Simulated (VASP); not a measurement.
**GaN: single point with PBE**

The system is GaN.

```
Ga N
1.0
     3.07026    0.00000    0.00000
    -1.53513    2.65892    0.00000
     0.00000    0.00000    4.98772
Ga N
2 2
Direct
  0.33333 0.66667 0.00000
  0.66667 0.33333 0.50000
  0.33333 0.66667 0.37500
  0.66667 0.33333 0.87500
```

* Program: VASP 6.6.1
* Task: single point
* Functional: PBE
* Potentials or basis: VASP PAW PBE potentials, release 64 (Ga_d, N)
* Cutoff: 600 eV
* k mesh: 6 × 6 × 4
* Occupations: gaussian, width 0.01 eV
* Spin: no spin polarisation
* Dipole correction: no
* Further INCAR settings: ALGO = Normal; EDIFF = 1e-06; NBANDS = 26

* Pressure: 33.7 GPa
* Largest force: 0.164 eV/Å
* Band gap on the k mesh: 2.68 eV

Forces in eV/Å, atoms in the order of the input:
```
Ga   0.000  0.000 -0.164
Ga   0.000  0.000 -0.164
N    0.000  0.000  0.164
N    0.000  0.000  0.164
```

Stress tensor (GPa, compression positive):
```
32.65  0.00  0.00
 0.00 32.65  0.00
 0.00  0.00 35.92
```

Levels at points of the mesh, in eV from the valence-band top:
```tsv
k point	band 15	band 16	band 17	band 18	band 19	band 20	band 21	band 22
(0.00, 0.00, 0.00)	-1.21	-0.07	0.00	0.00	2.68	5.00	9.87	10.54
(0.50, 0.00, 0.00)	-4.78	-3.18	-2.59	-1.13	5.36	6.08	6.52	9.57
(0.00, 0.00, 0.50)	-0.62	-0.62	-0.62	-0.62	4.97	4.97	9.11	9.11
(0.50, 0.00, 0.50)	-2.24	-2.24	-2.16	-2.16	4.75	4.75	8.51	8.51
```

Wall time 56 s on 1 thread of Intel Xeon 8259CL, on a shared host, peak memory 0.18 GiB.

Caveat: the cell stands under pressure. Expect the measured gap to be larger: semilocal functionals such as PBE lack the derivative discontinuity.
